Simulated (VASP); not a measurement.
# Cr (P6/mmm) in VASP: a series of runs

Cr is run at these levels: r2SCAN; tasks: single point.

Everything below comes from runs of VASP 6.6.1. Logs are shortened: lines on timing, memory, paths and dates and some standing lists are left out, and cuts for length are marked.

### 1 The cell of the first run

The structure is hexagonal, space group P6/mmm (No. 191). Conventional cell: a = 4.178 Å, b = 4.178 Å, c = 2.523 Å, α = 90.00°, β = 90.00°, γ = 120.00°. Within 3.3 Å of Cr (site symmetry 6/mmm) lie 14 Cr at 2.52 to 2.72 Å. Within 3.2 Å of Cr (site symmetry -6m2) lie 11 Cr at 2.41 to 2.72 Å.

This isn't the form of Cr at room conditions, which is bcc.

### 2 Single point, r2SCAN, collinear spin, ferromagnetic start (12.72 Å³/atom)

Contents of POSCAR:

```
Cr
1.0
    4.1781873182      0.0000000000      0.0000000000
   -2.0890936591      3.6184163593      0.0000000000
    0.0000000000      0.0000000000      2.5231292588
Cr
3
Direct
    1.0000000000      1.0000000000      0.0000000000
    0.3333333333      0.6666666667      0.5000000000
    0.6666666667      0.3333333333      0.5000000000
```

Contents of INCAR.step1:

```
ALGO = Normal
EDIFF = 1E-4
ENCUT = 520
GGA = PE
ISMEAR = -1
ISPIN = 2
LASPH = True
LCHARG = False
LMAXMIX = 4
LREAL = False
LWAVE = True
MAGMOM = 2.301 0.494 0.494
NBANDS = 29
NELM = 150
PREC = Accurate
SIGMA = 0.05
```

Contents of INCAR.step2:

```
ALGO = Normal
EDIFF = 1E-7
ENCUT = 520
ISIF = 2
ISMEAR = -1
ISPIN = 2
ISTART = 1
LASPH = True
LCHARG = False
LMAXMIX = 4
LMIXTAU = True
LORBIT = 11
LREAL = False
LWAVE = False
MAGMOM = 2.301 0.494 0.494
METAGGA = R2SCAN
NBANDS = 29
NELM = 150
PREC = Accurate
SIGMA = 0.05
```

Contents of KPOINTS:

```
k-points
0
Gamma
  10 10 14
```

Potentials or basis: VASP PAW PBE potentials, release 64 (Cr_pv).

On the command line:

```sh
> cat potpaw_PBE.64/Cr_pv/POTCAR > POTCAR
> cp INCAR.step1 INCAR
> mpirun -np 1 vasp_std > vasp.out
> cp INCAR.step2 INCAR
> mpirun -np 1 vasp_std > vasp.out
```

OUTCAR:

```text
EDIFF = 1E-7
   ENCUT = 520
   ISIF = 2
   ISMEAR = -1
   ISPIN = 2
   ISTART = 1
   LASPH = True
   LORBIT = 11
   LREAL = False
   METAGGA = R2SCAN
   NELM = 150
   PREC = Accurate

 ion  position               nearest neighbor table
   1  0.000  0.000  0.000-   2 2.72   3 2.72   2 2.72   3 2.72   2 2.72   2 2.72   3 2.72   3 2.72
                             3 2.72   3 2.72   2 2.72   2 2.72
   2  0.333  0.667  0.500-   3 2.41   3 2.41   3 2.41   1 2.72   1 2.72   1 2.72   1 2.72   1 2.72
                             1 2.72
   3  0.667  0.333  0.500-   2 2.41   2 2.41   2 2.41   1 2.72   1 2.72   1 2.72   1 2.72   1 2.72
                             1 2.72

  LATTYP: Found a hexagonal cell.
 ALAT       =     4.1781873182
 C/A-ratio  =     0.6038813166

  Lattice vectors:

 A1 = (   4.1781873182,   0.0000000000,   0.0000000000)
 A2 = (  -2.0890936591,   3.6184163593,   0.0000000000)
 A3 = (   0.0000000000,   0.0000000000,   2.5231292588)

Analysis of symmetry for initial positions (statically):
=====================================================================
 Subroutine PRICEL returns:
 Original cell was already a primitive cell.

 Routine SETGRP: Setting up the symmetry group for a
 hexagonal supercell.

 Subroutine GETGRP returns: Found 24 space group operations
 (whereof 24 operations were pure point group operations)
 out of a pool of 24 trial point group operations.

The static configuration has the point symmetry D_6h.

Analysis of symmetry for dynamics (positions and initial velocities):
=====================================================================
 Subroutine PRICEL returns:
 Original cell was already a primitive cell.

 Routine SETGRP: Setting up the symmetry group for a
 hexagonal supercell.

 Subroutine GETGRP returns: Found 24 space group operations
 (whereof 24 operations were pure point group operations)
 out of a pool of 24 trial point group operations.

The dynamic configuration has the point symmetry D_6h.

Analysis of structural, dynamic, and magnetic symmetry:
=====================================================================
 Subroutine PRICEL returns:
 Original cell was already a primitive cell.

 Routine SETGRP: Setting up the symmetry group for a
 hexagonal supercell.

 Subroutine GETGRP returns: Found 24 space group operations
 (whereof 24 operations were pure point group operations)
 out of a pool of 24 trial point group operations.

The overall configuration has the point symmetry D_6h.

 Subroutine INISYM returns: Found 24 space group operations
 (whereof 24 operations are pure point group operations),
 and found     1 'primitive' translations

----------------------------------------------------------------------------------------

                                     Primitive cell

  volume of cell :      38.1457

  direct lattice vectors                    reciprocal lattice vectors
     4.178187318  0.000000000  0.000000000     0.239338240  0.138181997  0.000000000
    -2.089093659  3.618416359  0.000000000     0.000000000  0.276363995  0.000000000
     0.000000000  0.000000000  2.523129259     0.000000000  0.000000000  0.396333242

  length of vectors
     4.178187318  4.178187318  2.523129259     0.276363995  0.276363995  0.396333242

  position of ions in fractional coordinates (direct lattice)
     0.000000000  0.000000000  0.000000000
     0.333333333  0.666666667  0.500000000
     0.666666667  0.333333333  0.500000000

  ion indices of the primitive-cell ions
   primitive index   ion index
                 1           1
                 2           2
                 3           3

----------------------------------------------------------------------------------------

 KPOINTS: k-points

Automatic generation of k-mesh.
 Grid dimensions read from file:
 generate k-points for:   10   10   14

 Generating k-lattice:

  Cartesian coordinates                     Fractional coordinates (reciprocal lattice)
     0.023933824  0.013818200  0.000000000     0.100000000  0.000000000  0.000000000
     0.000000000  0.027636399  0.000000000     0.000000000  0.100000000  0.000000000
     0.000000000  0.000000000  0.028309517     0.000000000  0.000000000  0.071428571

  Length of vectors
     0.027636399  0.027636399  0.028309517

  Shift w.r.t. Gamma in fractional coordinates (k-lattice)
     0.000000000  0.000000000  0.000000000

 Subroutine IBZKPT returns following result:
 ===========================================

 Found    112 irreducible k-points:

 Following reciprocal coordinates:
            Coordinates               Weight
  0.000000  0.000000  0.000000      1.000000
  0.100000  0.000000  0.000000      6.000000
  0.200000  0.000000  0.000000      6.000000
  0.300000  0.000000  0.000000      6.000000
  0.400000  0.000000  0.000000      6.000000
  0.500000  0.000000  0.000000      3.000000
[... 16 lines left out ...]
  0.300000  0.100000  0.071429     24.000000
  0.400000  0.100000  0.071429     24.000000
 [... further k-points ...]
   k-points           NKPTS =    112   k-points in BZ     NKDIM =    112   number of bands    NBANDS=     29
   number of dos      NEDOS =    301   number of ions     NIONS =      3
   total plane-waves  NPLWV =  20480
   dimension x,y,z NGX =    32 NGY =   32 NGZ =   20
   dimension x,y,z NGXF=    64 NGYF=   64 NGZF=   40
   ions per type =               3
   NGX,Y,Z   is equivalent  to a cutoff of  12.73, 12.73, 13.18 a.u.
   NGXF,Y,Z  is equivalent  to a cutoff of  25.46, 25.46, 26.36 a.u.
 SYSTEM =  unknown system
   PREC   = accura    normal or accurate (medium, high low for compatibility)
   ISTART =      1    job   : 0-new  1-cont  2-samecut
   ICHARG =      0    charge: 1-file 2-atom 10-const
   ISPIN  =      2    spin polarized calculation?
   LNONCOLLINEAR =      F non collinear calculations
   LSORBIT =      F    spin-orbit coupling
   LASPH  =      T    aspherical Exc in radial PAW
   ENCUT  =  520.0 eV  38.22 Ry    6.18 a.u.   7.77  7.77  4.69*2*pi/ulx,y,z
   NELM   =    150;   NELMIN=  2; NELMDL=  0     # of ELM steps
   EDIFF  = 0.1E-06   stopping-criterion for ELM
   LREAL  =      F    real-space projection
   EDIFFG = 0.1E-05   stopping-criterion for IOM
   NSW    =      0    number of steps for IOM
   IBRION =     -1    ionic relax: 0-MD 1-quasi-New 2-CG
   NFREE  =      0    steps in history (QN), initial steepest desc. (CG)
   ISIF   =      2    stress and relaxation
   ISYM   =      2    0-nonsym 1-usesym 2-fastsym
   POTIM  = 0.5000    time-step for ionic-motion
   TEBEG  =    0.0;   TEEND  =   0.0 temperature during run
   PSTRESS=    0.0 pullay stress
   NELECT =      36.0000    total number of electrons
   NUPDOWN=      -1.0000    fix difference up-down
   EMIN   =  10.00;   EMAX   =-10.00  energy-range for DOS
   EFERMI =   0.00;   METHOD = LEGACY
   ISMEAR =    -1;   SIGMA  =   0.05  broadening in eV -4-tet -1-fermi 0-gaus
   EFERMI_NEDOS =   21; number of points for ismear=-14 and -15
   IALGO  =     38    algorithm
   IMIX   =      4    mixing-type and parameters
     AMIX     =   0.40;   BMIX     =  1.00
     AMIX_MAG =   1.60;   BMIX_MAG =  1.00
  volume/ion in A,a.u.               =      12.72        85.81
  Fermi-wavevector in a.u.,A,eV,Ry     =   1.605808  3.034538 35.084257  2.578620
  Thomas-Fermi vector in A             =   2.702096
   LORBIT       =     11    0 simple, 1 ext, 2 COOP (PROOUT), +10 PAW based schemes
   METAGGA = R2SCAN    functional components
   LHFCALC =     F    Hartree Fock is set to
   AEXX    =    0.0000 exact exchange contribution
   IVDW    =     0    specifies the selected vdW correction
   LEPSILON=     F    determine dielectric tensor
   LRPA    =     F    only Hartree local field effects (RPA)
 spin polarized calculation
  energy-cutoff  :      520.00
  volume of cell :       38.15
 maximum number of plane-waves:      1054
 NGX is ok and might be reduce to    32
   NGX = 15   NGY = 15   NGZ =  9

 number of electron      35.9999988 magnetization       2.3118981

 Free energy of the ion-electron system (eV)
  ---------------------------------------------------
  ext. energy  EPLUGINS =         0.00000000
  ---------------------------------------------------
  free energy    TOTEN  =       -42.81140944 eV

  energy without entropy =      -42.77434613  energy(sigma->0) =      -42.79287778

 E-fermi :   9.5458     XC(G=0): -14.3131

 val. band max:        9.5453932785   @ k =   0.0000   0.0000   0.2143
 cond. band min:       9.5473734384   @ k =   0.3000   0.0000   0.2143
 fundamental gap:      0.0019801599
 Fermi energy:         9.5457877160

 spin component 1

 k-point     1 :       0.0000    0.0000    0.0000
  band No.  band energies     occupation
      1     -35.9650      1.00000
      2     -35.9649      1.00000
      3     -35.5054      1.00000
      4     -35.5054      1.00000
      5     -35.3391      1.00000
      6     -35.2183      1.00000
[... 21 lines left out ...]
     28      12.5403      0.00000
     29      17.4324      0.00000
[... 705 lines left out ...]
 k-point    24 :       0.4000    0.1000    0.0714
  band No.  band energies     occupation
      1     -36.0416      1.00000
      2     -35.8387      1.00000
      3     -35.5956      1.00000
      4     -35.3875      1.00000
      5     -35.3217      1.00000
      6     -35.2816      1.00000
[... 21 lines left out ...]
     28      11.9521      0.00000
     29      12.0259      0.00000

 [... further k-points ...]

 spin component 2

 k-point     1 :       0.0000    0.0000    0.0000
  band No.  band energies     occupation
      1     -34.8983      1.00000
      2     -34.8982      1.00000
      3     -34.5978      1.00000
      4     -34.4820      1.00000
      5     -34.4820      1.00000
      6     -34.0297      1.00000
[... 21 lines left out ...]
     28      13.8998      0.00000
     29      17.8004      0.00000
[... 705 lines left out ...]
 k-point    24 :       0.4000    0.1000    0.0714
  band No.  band energies     occupation
      1     -34.9547      1.00000
      2     -34.8811      1.00000
      3     -34.6230      1.00000
      4     -34.4583      1.00000
      5     -34.3113      1.00000
      6     -34.0858      1.00000
[... 21 lines left out ...]
     28      12.9680      0.00000
     29      13.8920      0.00000

 [... further k-points ...]
[... 5 lines left out ...]
  --------------------------------------------------------------------------------------
  -------------------------------------------------------------------------------------
  Total       -2.1787775     -2.1787775     -6.3795056      0.0000000     -0.0000000      0.0000000
  in kB      -91.5118892    -91.5118892   -267.9487040      0.0000000     -0.0000000      0.0000000
  external PRESSURE =    -150.3241608 kB  Pullay stress =       0.0000000 kB

 VOLUME and BASIS-vectors are now :
 -----------------------------------------------------------------------------
  energy-cutoff  :      520.00
  volume of cell :       38.15
      direct lattice vectors                 reciprocal lattice vectors
     4.178187318  0.000000000  0.000000000     0.239338240  0.138181997  0.000000000
    -2.089093659  3.618416359  0.000000000     0.000000000  0.276363995  0.000000000
     0.000000000  0.000000000  2.523129259     0.000000000  0.000000000  0.396333242

 POSITION                                       TOTAL-FORCE (eV/Angst)
 -----------------------------------------------------------------------------------
      0.00000      0.00000      0.00000         0.000000      0.000000      0.000000
     -0.00000      2.41228      1.26156        -0.000000      0.000000      0.000000
      2.08909      1.20614      1.26156         0.000000     -0.000000     -0.000000
 -----------------------------------------------------------------------------------
    total drift:                               -0.000000      0.000000      0.000000

  FREE ENERGIE OF THE ION-ELECTRON SYSTEM (eV)
  ---------------------------------------------------
  free  energy   TOTEN  =       -42.8114094380 eV

  energy  without entropy=      -42.7743461307  energy(sigma->0) =      -42.79287778

 total charge

# of ion       s       p       d       tot
------------------------------------------
    1        0.656   6.348   4.062  11.066
    2        0.700   6.342   4.137  11.179
    3        0.700   6.342   4.137  11.179
--------------------------------------------------
tot          2.057  19.031  12.335  33.423

 magnetization (x)

# of ion       s       p       d       tot
------------------------------------------
    1       -0.009  -0.015   0.134   0.110
    2        0.043   0.029   1.040   1.112
    3        0.043   0.029   1.040   1.112
--------------------------------------------------
tot          0.076   0.044   2.214   2.334
```

It took 25 min on 1 thread of Intel Xeon 8259CL, shared host; peak memory 0.31 GiB.

What came out:

```yaml
Free_energy: -42.8114 eV
Pressure: -15.0 GPa
Net_moment: 2.31 μB per cell
Site_moments: Cr +0.11, +1.11 (each value once) μB
Valence_electrons_inside_the_program's_atomic_spheres: Cr 11.07, 11.18 (each value once)
```

Caveat: the stress differs along the axes, from -27 to -9 GPa; the PAW data sets were made with another functional, which shifts forces and pressure a little.

### 3 Single point, r2SCAN (12.98 Å³/atom)

This run uses another cell than the first one, of 12.98 Å³/atom.

Contents of POSCAR:

```
Cr
1.0
    4.3675530935      0.0000000000      0.0000000000
   -2.1837765467      3.7824119313      0.0000000000
    0.0000000000      0.0000000000      2.3566037629
Cr
3
Direct
    0.0000000000      1.0000000000      0.0000000000
    0.3333333333      0.6666666667      0.5000000000
    0.6666666667      0.3333333333      0.5000000000
```

Contents of INCAR.step1:

```
SYSTEM = Cr
PREC = Accurate ; ENCUT = 770
ISMEAR = -1 ; SIGMA = 0.1
LREAL = .False. ; LASPH = .True.
NELM = 120 ; NBANDS = 28
GGA = PE ; ALGO = Normal
EDIFF = 1E-5 ; LWAVE = .True.
LCHARG = .False. ; GGA_COMPAT = .False.
```

Contents of INCAR.step2:

```
SYSTEM = Cr
PREC = Accurate ; ENCUT = 770
EDIFF = 1E-6 ; ISMEAR = -1
SIGMA = 0.1 ; LREAL = .False.
LASPH = .True. ; NELM = 120
ALGO = Normal ; ISIF = 2
LWAVE = .False. ; LCHARG = .True.
METAGGA = R2SCAN ; LMIXTAU = .True.
LELF = .True. ; LVHAR = .True.
NBANDS = 28 ; ISTART = 1
GGA_COMPAT = .False.
```

Contents of KPOINTS:

```
regular mesh
0
Gamma
  10 10 15
  0 0 0
```

Potentials or basis: VASP PAW PBE potentials, release 64 (Cr_sv).

On the command line:

```sh
> cat potpaw_PBE.64/Cr_sv/POTCAR > POTCAR
> cp INCAR.step1 INCAR
> mpirun -np 1 vasp_std > vasp.out
> cp INCAR.step2 INCAR
> mpirun -np 1 vasp_std > vasp.out
```

OUTCAR:

```text
SYSTEM = Cr
   PREC = Accurate
   ENCUT = 770
   EDIFF = 1E-6
   ISMEAR = -1
   LREAL = .False.
   LASPH = .True.
   NELM = 120
   ISIF = 2
   METAGGA = R2SCAN
   ISTART = 1

 ion  position               nearest neighbor table
   1  0.000  0.000  0.000-   2 2.78   3 2.78   2 2.78   3 2.78   2 2.78   2 2.78   3 2.78   3 2.78
                             3 2.78   3 2.78   2 2.78   2 2.78
   2  0.333  0.667  0.500-   3 2.52   3 2.52   3 2.52   1 2.78   1 2.78   1 2.78   1 2.78   1 2.78
                             1 2.78
   3  0.667  0.333  0.500-   2 2.52   2 2.52   2 2.52   1 2.78   1 2.78   1 2.78   1 2.78   1 2.78
[... 938 lines left out ...]

 [... further k-points ...]
[... 5 lines left out ...]
  --------------------------------------------------------------------------------------
  -------------------------------------------------------------------------------------
  Total       -5.6235304     -5.6235304     -5.7320657     -0.0000000     -0.0000000      0.0000000
  in kB     -231.4334031   -231.4334031   -235.9001172     -0.0000000     -0.0000000      0.0000000
  external PRESSURE =    -232.9223078 kB  Pullay stress =       0.0000000 kB

 VOLUME and BASIS-vectors are now :
 -----------------------------------------------------------------------------
  energy-cutoff  :      770.00
  volume of cell :       38.93
      direct lattice vectors                 reciprocal lattice vectors
     4.367553093  0.000000000  0.000000000     0.228961155  0.132190784  0.000000000
    -2.183776547  3.782411931  0.000000000     0.000000000  0.264381569  0.000000000
     0.000000000  0.000000000  2.356603763     0.000000000  0.000000000  0.424339474

 POSITION                                       TOTAL-FORCE (eV/Angst)
 -----------------------------------------------------------------------------------
      0.00000      0.00000      0.00000        -0.000000      0.000000      0.000000
     -0.00000      2.52161      1.17830         0.000000     -0.000000      0.000000
      2.18378      1.26080      1.17830        -0.000000      0.000000      0.000000
 -----------------------------------------------------------------------------------
    total drift:                               -0.000000      0.000000      0.000000

  FREE ENERGIE OF THE ION-ELECTRON SYSTEM (eV)
  ---------------------------------------------------
  free  energy   TOTEN  =       -43.1566469292 eV

  energy  without entropy=      -42.9978714449  energy(sigma->0) =      -43.07725919
```

OSZICAR.step1:

```text
N       E                     dE             d eps       ncg     rms          rms(c)
DAV:   1     0.101594435013E+04    0.10159E+04   -0.27390E+04  7420   0.540E+03
DAV:   2     0.716053727286E+02   -0.94434E+03   -0.92726E+03  7204   0.109E+03
DAV:   3    -0.176052296607E+02   -0.89211E+02   -0.85638E+02  8340   0.404E+02
DAV:   4    -0.287357499933E+02   -0.11131E+02   -0.10813E+02 11032   0.122E+02
DAV:   5    -0.315291282793E+02   -0.27934E+01   -0.27832E+01 11572   0.366E+01    0.203E+01
DAV:   6    -0.273931891920E+02    0.41359E+01   -0.41085E+01 11692   0.100E+02    0.579E+00
DAV:   7    -0.277242078814E+02   -0.33102E+00   -0.45065E+00 12412   0.273E+01    0.652E+00
DAV:   8    -0.276214924620E+02    0.10272E+00   -0.14727E+00 12416   0.145E+01    0.359E+00
DAV:   9    -0.276507650559E+02   -0.29273E-01   -0.26788E-01 12400   0.646E+00    0.857E-01
DAV:  10    -0.276534883364E+02   -0.27233E-02   -0.54279E-02 12388   0.302E+00    0.147E-01
DAV:  11    -0.276541401026E+02   -0.65177E-03   -0.10289E-02 12148   0.886E-01    0.960E-02
DAV:  12    -0.276542294241E+02   -0.89322E-04   -0.18414E-03 12040   0.411E-01    0.232E-02
DAV:  13    -0.276542596184E+02   -0.30194E-04   -0.32268E-04  8112   0.116E-01    0.800E-03
DAV:  14    -0.276542664221E+02   -0.68037E-05   -0.58936E-05  6100   0.523E-02
   1 F= -.27654266E+02 E0= -.27569634E+02  d E =-.169266E+00
```

Run time: 6.4 min. Hardware: 1 thread of Intel Xeon 6975P-C (Granite Rapids), shared host; peak memory 0.3 GiB.

What came out:

* Free energy: -43.1566 eV
* Pressure: -23.3 GPa
* Band gap on the k mesh: zero (bands 21 and 22 overlap by 0.49 eV)

Levels at points of the mesh, in eV from the Fermi level:
| k point | band 19 | band 20 | band 21 | band 22 | band 23 | band 24 |
| --- | --- | --- | --- | --- | --- | --- |
| (0.00, 0.00, 0.00) | -2.07 | -1.85 | -0.27 | -0.27 | 1.37 | 1.37 |
| (0.50, 0.00, 0.00) | -1.83 | -1.48 | 0.01 | 0.87 | 1.23 | 1.49 |

Caveat: the cell stands under tension; the PAW data sets were made with another functional, which shifts forces and pressure a little; the run has no spin polarisation.
